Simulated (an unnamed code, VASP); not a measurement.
**Te3O7 in VASP and in the unnamed code**

```
Te O
1.0
     2.99072    1.72669    8.04150
    -2.99072    1.72669    8.04150
     0.00000   -3.45339    8.04150
Te O
3 7
Cartesian
  0.0000 0.0000 10.0142
  0.0000 0.0000 14.1103
  0.0000 0.0000 0.0000
  0.0000 0.0000 12.0623
  0.0000 -1.7775 9.3232
  1.5394 0.8888 9.3232
  -1.5394 0.8888 9.3232
  1.5394 -0.8888 14.8013
  -1.5394 -0.8888 14.8013
  0.0000 1.7775 14.8013
```

Alike in both runs: functional PBE; k mesh 6 × 6 × 6; occupations gaussian, width 0.1 eV; no spin polarisation.

The unnamed code relaxed the structure, and its values are those at the end. VASP's run is a single point on that final structure, the one shown.

|  | VASP | unnamed code |
| --- | --- | --- |
| version | VASP 6.6.1 | unnamed code |
| potentials or method | VASP PAW PBE potentials, release 64 (Te, O) | scalar-relativistic, plane waves, PAW |
| plane-wave cutoff (eV) | 520 | 420 |
| valence electrons in the cell | 60 | 90 |

|  | VASP | unnamed code | unnamed code less VASP |
| --- | --- | --- | --- |
| gap on the k mesh at the Fermi level (eV) | none | none | - |
| pressure (GPa) | -0.2 | 0.0 | +0.17 |
| rms of the force components (eV/Å) | 0.041 | 0.001 | -0.0401 |

A gap of «none» marks a metal or a gap that the smearing closes. VASP's potentials hold 60 valence electrons a cell and the unnamed code's 90, so a difference there can come from the potentials and not from the codes. The unnamed code's warnings: xc potential rough in thin density.

Neither program's run includes spin-orbit coupling.

Run times:

|  | VASP | unnamed code |
| --- | --- | --- |
| wall time | not given | 62 s |
| run on | 1 core | 1 thread |
| processor | Intel Xeon 6975P-C (Granite Rapids) | Arm Neoverse V1 |
| launch command | `mpirun -np 1 vasp_std > vasp.out` | `dft run input.yaml --threads 1 --pin off --max-ram 2560MiB --backend cpu --events-out ev --progress --plain --runs-dir out` |

Each run was timed once on a host shared with other jobs, which can slow it. The unnamed code's time covers its whole relaxation, of 2 steps. The unnamed code was a development build.
